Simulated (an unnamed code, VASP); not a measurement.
Two plane-wave programs on BiTe

File INCAR:

```
SYSTEM = BiTe
ALGO = Normal
EDIFF = 1E-6
ENCUT = 520
ISIF = 2
ISMEAR = 1
LASPH = .TRUE.
LCHARG = .FALSE.
LREAL = .FALSE.
LWAVE = .FALSE.
NBANDS = 18
NELM = 100
PREC = Accurate
SIGMA = 0.02
```

File KPOINTS:

```
k-points
0
G
  14 14 14
  0 0 0
```

Contents of POSCAR:

```
BiTe
1.0
    0.0000000000      3.2026500000      3.2026500000
    3.2350000000     -0.0323500000      3.2350000000
    3.2350000000      3.2350000000     -0.0323500000
Bi Te
1 1
Direct
    0.0000000000      0.0000000000      0.0000000000
    0.5000000000      0.5000000000      0.5000000000
```

Input for the unnamed code:

```yaml
crystal:
  lattice:
    - [0.0, 3.20265, 3.20265]
    - [3.235, -0.03235, 3.235]
    - [3.235, 3.235, -0.03235]
  atoms:
    - { symbol: Bi, position: [0.0, 0.0, 0.0] }
    - { symbol: Te, position: [0.5, 0.5, 0.5] }
basis:
  ecutwfc: 420
kpoints:
  mp_grid: { grid: [14, 14, 14] }
hamiltonian:
  xc: lda
scf:
  occupations: { method: cold, width: 0.02 }
output:
  forces: true
  stress: true
  eigenvalues: true
```

Change from the starting cell: strain -0.0200 x Voigt [0, 0, 0, 1, 0, 0], atoms carried along.

Alike in both runs: task single point; functional LDA; k mesh 14 × 14 × 14; no spin polarisation.

```csv
,VASP,unnamed code
version,VASP 6.6.1,unnamed code
potentials or method,"VASP PAW LDA potentials, release 64 (Bi_d, Te)","scalar-relativistic, plane waves, PAW"
plane-wave cutoff (eV),520,420
occupations,"methfessel-paxton of order 1, width 0.02 eV","cold, width 0.02 eV"
valence electrons in the cell,21,31
```

```tsv
	VASP	unnamed code	unnamed code less VASP
gap on the k mesh at the Fermi level (eV)	none	none	-
pressure (GPa)	-2.8	-2.8	-0.04
```

LDA's correlation is that of Perdew and Zunger in VASP and of Perdew and Wang (1992) in the unnamed code. A gap of «none» marks a metal or a gap that the smearing closes. VASP's potentials hold 21 valence electrons a cell and the unnamed code's 31, so a difference there can come from the potentials and not from the codes.

Neither program's run includes spin-orbit coupling.

How long it took:

|  | unnamed code | VASP |
| --- | --- | --- |
| wall time | 31 s | not given |
| run on | 1 thread | 1 core |
| processor | Arm Neoverse V1 | AMD EPYC 9R45 (Zen 5) |
| launch command | `dft run input.yaml --threads 1 --pin off --max-ram 2560MiB --backend cpu --events-out ev --progress --plain --runs-dir out` | `mpirun -np 1 vasp_std > vasp.out` |

Each time is that of a single run on a host shared with other jobs, which can slow it. A time includes anything else that the run computed. The unnamed code was a development build.
